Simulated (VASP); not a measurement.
# SiC (F-43m) in VASP: single point with r2SCAN

Aim: the single point of SiC with r2SCAN.

Program: VASP 6.6.1. These are calculated values, not measurements. Logs are shortened: lines on timing, memory, paths and dates and some standing lists are left out, and cuts for length are marked.

### 1 The cell of the first run

It takes space group F-43m (No. 216, cubic). Conventional cell: a = 4.357 Å, b = 4.357 Å, c = 4.357 Å, α = 90.00°, β = 90.00°, γ = 90.00°. Within 2.5 Å of Si (site symmetry -43m) lie 4 C at 1.89 Å. Within 2.5 Å of C (site symmetry -43m) lie 4 Si at 1.89 Å.

### 2 Single point, r2SCAN

POSCAR reads:

```
SiC
1.0
    0.0000000000      2.1784489659      2.1784489659
    2.1784489659      0.0000000000      2.1784489659
    2.1784489659      2.1784489659      0.0000000000
Si C
1 1
Direct
    0.7500000000      0.7500000000      0.7500000000
    0.0000000000      0.0000000000      0.0000000000
```

INCAR.step1 reads:

```
SYSTEM = SiC
PREC = Accurate
ENCUT = 660
ISMEAR = 0
SIGMA = 0.02
LREAL = .FALSE.
LASPH = .TRUE.
NELM = 120
NBANDS = 11
GGA = PE
ALGO = Normal
EDIFF = 1E-5
LWAVE = .TRUE.
LCHARG = .FALSE.
GGA_COMPAT = .FALSE.
```

INCAR.step2 reads:

```
SYSTEM = SiC
PREC = Accurate
ENCUT = 660
EDIFF = 1E-6
ISMEAR = 0
SIGMA = 0.02
LREAL = .FALSE.
LASPH = .TRUE.
NELM = 120
ALGO = Normal
ISIF = 2
LWAVE = .FALSE.
LCHARG = .FALSE.
METAGGA = R2SCAN
LMIXTAU = .TRUE.
NBANDS = 11
ISTART = 1
GGA_COMPAT = .FALSE.
```

KPOINTS reads:

```
Automatic mesh
0
G
  10 10 10
  0 0 0
```

Potentials or basis: VASP PAW PBE potentials, release 64 (Si, C).

Run with:

```bash
> cat potpaw_PBE.64/Si/POTCAR potpaw_PBE.64/C/POTCAR > POTCAR
> cp INCAR.step1 INCAR
> mpirun -np 1 vasp_std > vasp.out
> cp INCAR.step2 INCAR
> mpirun -np 1 vasp_std > vasp.out
```

OUTCAR:

```text
SYSTEM = SiC
   PREC = Accurate
   ENCUT = 660
   EDIFF = 1E-6
   ISMEAR = 0
   LREAL = .FALSE.
   LASPH = .TRUE.
   NELM = 120
   ISIF = 2
   METAGGA = R2SCAN
   ISTART = 1

 ion  position               nearest neighbor table
   1  0.750  0.750  0.750-   2 1.89   2 1.89   2 1.89   2 1.89
   2  0.000  0.000  0.000-   1 1.89   1 1.89   1 1.89   1 1.89

  LATTYP: Found a face centered cubic cell.
 ALAT       =     4.3568979318

  Lattice vectors:

 A1 = (   0.0000000000,   2.1784489659,   2.1784489659)
 A2 = (   2.1784489659,   0.0000000000,   2.1784489659)
 A3 = (   2.1784489659,   2.1784489659,   0.0000000000)

Analysis of symmetry for initial positions (statically):
=====================================================================
 Subroutine PRICEL returns:
 Original cell was already a primitive cell.

 Routine SETGRP: Setting up the symmetry group for a
 face centered cubic supercell.

 Subroutine GETGRP returns: Found 24 space group operations
 (whereof 24 operations were pure point group operations)
 out of a pool of 48 trial point group operations.

The static configuration has the point symmetry T_d .

Analysis of symmetry for dynamics (positions and initial velocities):
=====================================================================
 Subroutine PRICEL returns:
 Original cell was already a primitive cell.

 Routine SETGRP: Setting up the symmetry group for a
 face centered cubic supercell.

 Subroutine GETGRP returns: Found 24 space group operations
 (whereof 24 operations were pure point group operations)
 out of a pool of 48 trial point group operations.

The dynamic configuration has the point symmetry T_d .

 Subroutine INISYM returns: Found 24 space group operations
 (whereof 24 operations are pure point group operations),
 and found     1 'primitive' translations

----------------------------------------------------------------------------------------

                                     Primitive cell

  volume of cell :      20.6763

  direct lattice vectors                    reciprocal lattice vectors
     0.000000000  2.178448966  2.178448966    -0.229521099  0.229521099  0.229521099
     2.178448966  0.000000000  2.178448966     0.229521099 -0.229521099  0.229521099
     2.178448966  2.178448966  0.000000000     0.229521099  0.229521099 -0.229521099

  length of vectors
     3.080792073  3.080792073  3.080792073     0.397542204  0.397542204  0.397542204

  position of ions in fractional coordinates (direct lattice)
     0.750000000  0.750000000  0.750000000
     0.000000000  0.000000000  0.000000000

  ion indices of the primitive-cell ions
   primitive index   ion index
                 1           1
                 2           2

----------------------------------------------------------------------------------------

 KPOINTS: Automatic mesh

Automatic generation of k-mesh.
 Grid dimensions read from file:
 generate k-points for:   10   10   10

 Generating k-lattice:

  Cartesian coordinates                     Fractional coordinates (reciprocal lattice)
    -0.022952110  0.022952110  0.022952110     0.100000000  0.000000000  0.000000000
     0.022952110 -0.022952110  0.022952110     0.000000000  0.100000000  0.000000000
     0.022952110  0.022952110 -0.022952110     0.000000000  0.000000000  0.100000000

  Length of vectors
     0.039754220  0.039754220  0.039754220

  Shift w.r.t. Gamma in fractional coordinates (k-lattice)
     0.000000000  0.000000000  0.000000000

 Subroutine IBZKPT returns following result:
 ===========================================

 Found     47 irreducible k-points:

 Following reciprocal coordinates:
            Coordinates               Weight
  0.000000  0.000000  0.000000      1.000000
  0.100000  0.000000  0.000000      8.000000
  0.200000  0.000000  0.000000      8.000000
  0.300000  0.000000  0.000000      8.000000
  0.400000  0.000000  0.000000      8.000000
  0.500000  0.000000  0.000000      4.000000
[... 16 lines left out ...]
  0.300000  0.300000  0.000000      6.000000
  0.400000  0.300000  0.000000     24.000000
 [... further k-points ...]
   k-points           NKPTS =     47   k-points in BZ     NKDIM =     47   number of bands    NBANDS=     11
   number of dos      NEDOS =    301   number of ions     NIONS =      2
   total plane-waves  NPLWV =  21952
   dimension x,y,z NGX =    28 NGY =   28 NGZ =   28
   dimension x,y,z NGXF=    56 NGYF=   56 NGZF=   56
   ions per type =               1   1
   NGX,Y,Z   is equivalent  to a cutoff of  15.11, 15.11, 15.11 a.u.
   NGXF,Y,Z  is equivalent  to a cutoff of  30.22, 30.22, 30.22 a.u.
 SYSTEM =  SiC
   PREC   = accura    normal or accurate (medium, high low for compatibility)
   ISTART =      1    job   : 0-new  1-cont  2-samecut
   ICHARG =      0    charge: 1-file 2-atom 10-const
   ISPIN  =      1    spin polarized calculation?
   LNONCOLLINEAR =      F non collinear calculations
   LSORBIT =      F    spin-orbit coupling
   LASPH  =      T    aspherical Exc in radial PAW
   ENCUT  =  660.0 eV  48.51 Ry    6.96 a.u.   6.45  6.45  6.45*2*pi/ulx,y,z
   NELM   =    120;   NELMIN=  2; NELMDL=  0     # of ELM steps
   EDIFF  = 0.1E-05   stopping-criterion for ELM
   LREAL  =      F    real-space projection
   EDIFFG = 0.1E-04   stopping-criterion for IOM
   NSW    =      0    number of steps for IOM
   IBRION =     -1    ionic relax: 0-MD 1-quasi-New 2-CG
   NFREE  =      0    steps in history (QN), initial steepest desc. (CG)
   ISIF   =      2    stress and relaxation
   ISYM   =      2    0-nonsym 1-usesym 2-fastsym
   POTIM  = 0.5000    time-step for ionic-motion
   TEBEG  =    0.0;   TEEND  =   0.0 temperature during run
   PSTRESS=    0.0 pullay stress
   NELECT =       8.0000    total number of electrons
   NUPDOWN=      -1.0000    fix difference up-down
   EMIN   =  10.00;   EMAX   =-10.00  energy-range for DOS
   EFERMI =   0.00;   METHOD = LEGACY
   ISMEAR =     0;   SIGMA  =   0.02  broadening in eV -4-tet -1-fermi 0-gaus
   EFERMI_NEDOS =   21; number of points for ismear=-14 and -15
   IALGO  =     38    algorithm
   IMIX   =      4    mixing-type and parameters
     AMIX     =   0.40;   BMIX     =  1.00
     AMIX_MAG =   1.60;   BMIX_MAG =  1.00
  volume/ion in A,a.u.               =      10.34        69.77
  Fermi-wavevector in a.u.,A,eV,Ry     =   1.192928  2.254306 19.362130  1.423076
  Thomas-Fermi vector in A             =   2.328954
   LORBIT       =      0    0 simple, 1 ext, 2 COOP (PROOUT), +10 PAW based schemes
   METAGGA = R2SCAN    functional components
   LHFCALC =     F    Hartree Fock is set to
   AEXX    =    0.0000 exact exchange contribution
   IVDW    =     0    specifies the selected vdW correction
   LEPSILON=     F    determine dielectric tensor
   LRPA    =     F    only Hartree local field effects (RPA)
 non-spin polarized calculation
 Gauss-broadening in eV      SIGMA  =   0.02
  energy-cutoff  :      660.00
  volume of cell :       20.68
 maximum number of plane-waves:       821
 NGX is ok and might be reduce to    28

 number of electron       8.0000000 magnetization

 Free energy of the ion-electron system (eV)
  ---------------------------------------------------
  ext. energy  EPLUGINS =         0.00000000
  ---------------------------------------------------
  free energy    TOTEN  =       -19.33149824 eV

  energy without entropy =      -19.33149824  energy(sigma->0) =      -19.33149824

 E-fermi :   8.0893     XC(G=0): -11.9375

 val. band max:        7.9886729353   @ k =   0.0000   0.0000   0.0000
 cond. band min:       9.7152435077   @ k =   0.5000   0.5000   0.0000
 fundamental gap:      1.7265705724
 Fermi energy:         8.0893366920

 k-point     1 :       0.0000    0.0000    0.0000
  band No.  band energies     occupation
      1      -8.1955      2.00000
      2       7.9887      2.00000
      3       7.9887      2.00000
      4       7.9887      2.00000
      5      14.8331      0.00000
      6      15.8457      0.00000
      7      15.8457      0.00000
      8      15.8457      0.00000
      9      23.2042      0.00000
     10      23.2042      0.00000
     11      25.7659      0.00000

 k-point     2 :       0.1000    0.0000    0.0000
  band No.  band energies     occupation
      1      -7.9930      2.00000
      2       6.9402      2.00000
      3       7.8489      2.00000
      4       7.8489      2.00000
      5      15.0854      0.00000
      6      16.1046      0.00000
      7      16.1046      0.00000
      8      16.1903      0.00000
      9      22.2676      0.00000
     10      22.2676      0.00000
     11      25.3882      0.00000

 k-point     3 :       0.2000    0.0000    0.0000
  band No.  band energies     occupation
      1      -7.3954      2.00000
      2       4.7307      2.00000
      3       7.5272      2.00000
      4       7.5272      2.00000
      5      14.7749      0.00000
      6      16.4847      0.00000
      7      16.4847      0.00000
      8      17.5367      0.00000
      9      21.6040      0.00000
     10      21.6040      0.00000
     11      24.4389      0.00000

 k-point     4 :       0.3000    0.0000    0.0000
  band No.  band energies     occupation
      1      -6.4439      2.00000
      2       2.3256      2.00000
      3       7.1944      2.00000
      4       7.1944      2.00000
      5      14.3593      0.00000
      6      16.3289      0.00000
      7      16.3289      0.00000
      8      18.6126      0.00000
      9      22.5079      0.00000
     10      22.5079      0.00000
     11      24.1862      0.00000

 k-point     5 :       0.4000    0.0000    0.0000
  band No.  band energies     occupation
      1      -5.2830      2.00000
      2       0.2111      2.00000
      3       6.9633      2.00000
      4       6.9633      2.00000
      5      14.0830      0.00000
      6      15.9237      0.00000
      7      15.9237      0.00000
      8      18.9371      0.00000
      9      24.5911      0.00000
     10      24.5911      0.00000
     11      24.8702      0.00000
[... 211 lines left out ...]
 k-point    21 :      -0.3000    0.2000    0.0000
  band No.  band energies     occupation
      1      -5.0453      2.00000
      2       1.3176      2.00000
      3       4.0446      2.00000
      4       6.7615      2.00000
      5      14.1285      0.00000
      6      16.9328      0.00000
      7      17.3740      0.00000
      8      19.1204      0.00000
      9      21.4759      0.00000
     10      24.5352      0.00000
     11      28.2162      0.00000

 k-point    22 :      -0.2000    0.2000    0.0000
  band No.  band energies     occupation
      1      -6.1241      2.00000
      2       2.9728      2.00000
      3       4.6647      2.00000
      4       7.3081      2.00000
      5      15.1455      0.00000
      6      16.6679      0.00000
      7      16.9840      0.00000
      8      17.8986      0.00000
      9      20.1856      0.00000
     10      24.4883      0.00000
     11      28.2494      0.00000

 k-point    23 :       0.3000    0.3000    0.0000
  band No.  band energies     occupation
      1      -5.8476      2.00000
      2       3.4209      2.00000
      3       5.5179      2.00000
      4       5.5179      2.00000
      5      11.6091      0.00000
      6      14.1396      0.00000
      7      20.3846      0.00000
      8      20.3846      0.00000
      9      21.3600      0.00000
     10      25.9595      0.00000
     11      30.9121      0.00000

 k-point    24 :       0.4000    0.3000    0.0000
  band No.  band energies     occupation
      1      -4.9595      2.00000
      2       2.1530      2.00000
      3       4.7164      2.00000
      4       5.2422      2.00000
      5      11.2884      0.00000
      6      14.1549      0.00000
      7      20.4967      0.00000
      8      20.8005      0.00000
      9      22.8408      0.00000
     10      27.0835      0.00000
     11      30.4967      0.00000

 [... further k-points ...]

------------------------ aborting loop because EDIFF is reached ----------------------------------------

  FORCE on cell =-STRESS in cart. coord.  units (eV):
  Direction    XX          YY          ZZ          XY          YZ          ZX
  --------------------------------------------------------------------------------------
  -------------------------------------------------------------------------------------
  Total       -0.0618372     -0.0618372     -0.0618372      0.0000000      0.0000000     -0.0000000
  in kB       -4.7916858     -4.7916858     -4.7916858      0.0000000      0.0000000     -0.0000000
  external PRESSURE =      -4.7916858 kB  Pullay stress =       0.0000000 kB

 VOLUME and BASIS-vectors are now :
 -----------------------------------------------------------------------------
  energy-cutoff  :      660.00
  volume of cell :       20.68
      direct lattice vectors                 reciprocal lattice vectors
     0.000000000  2.178448966  2.178448966    -0.229521099  0.229521099  0.229521099
     2.178448966  0.000000000  2.178448966     0.229521099 -0.229521099  0.229521099
     2.178448966  2.178448966  0.000000000     0.229521099  0.229521099 -0.229521099

 POSITION                                       TOTAL-FORCE (eV/Angst)
 -----------------------------------------------------------------------------------
      3.26767      3.26767      3.26767         0.000000      0.000000      0.000000
      0.00000      0.00000      0.00000        -0.000000     -0.000000     -0.000000
 -----------------------------------------------------------------------------------
    total drift:                               -0.000000     -0.000000     -0.000000

  FREE ENERGIE OF THE ION-ELECTRON SYSTEM (eV)
  ---------------------------------------------------
  free  energy   TOTEN  =       -19.3314982411 eV

  energy  without entropy=      -19.3314982411  energy(sigma->0) =      -19.33149824
```

Run time: 39 s. Hardware: 1 thread of Intel Xeon 8481C, shared host; peak memory 0.16 GiB.

What came out:

| Quantity | Value |
| --- | --- |
| Free energy | -19.3315 eV |
| Pressure | -0.5 GPa |
| Band gap on the k mesh | 1.73 eV (least direct gap 5.06 eV) |

Caveat: the PAW data sets were made with another functional, which shifts forces and pressure a little. A k mesh can miss the band edges.
